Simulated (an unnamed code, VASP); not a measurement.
Two plane-wave programs on WS2

```
W S
1.0
     1.58589    0.91561    6.23747
    -1.58589    0.91561    6.23747
     0.00000   -1.83122    6.23747
W S
1 2
Direct
  0.99999 0.99999 0.99999
  0.41680 0.41680 0.41680
  0.24988 0.24988 0.24988
```

Alike in both runs: task single point; functional r2SCAN; k mesh 10 × 10 × 10; no spin polarisation.

|  | VASP | unnamed code |
| --- | --- | --- |
| version | VASP 6.6.1 | unnamed code |
| potentials or method | VASP PAW PBE potentials, release 64 (W_sv, S) | plane waves, PAW |
| plane-wave cutoff (eV) | 520 | 500 |
| occupations | gaussian, width 0.01 eV | fixed |
| valence electrons in the cell | 26 | 26 |

The unnamed code gave:

```
gap on the k mesh at the Fermi level (eV)                     : 1.24
pressure (GPa)                                                : 1.2
traceless stress, the component that is largest in VASP (GPa) : -0.13
rms of the force components (eV/Å)                            : 0.025
```

Problem. Which values does VASP return?

Solution. gap on the k mesh at the Fermi level (eV): 1.25; pressure (GPa): 1.4; traceless stress, the component that is largest in VASP (GPa): -0.19; rms of the force components (eV/Å): 0.015.

VASP's potentials were made for PBE, not for r2SCAN. Atom by atom the forces differ by 0.011 eV/Å (rms over components).

Spin-orbit coupling is off throughout.

Cost of the runs:

- unnamed code: 26 s of wall time on 2 threads of an Arm Neoverse N1, started by `dft run input.yaml --threads 2 --pin off --max-ram 2211MiB --backend cpu --events-out ev --progress --plain --runs-dir out`.

Each time is that of a single run on a shared host, so it is rough. A run may also have computed things that aren't shown. The unnamed code was a development build. These times show the scale of the cost.
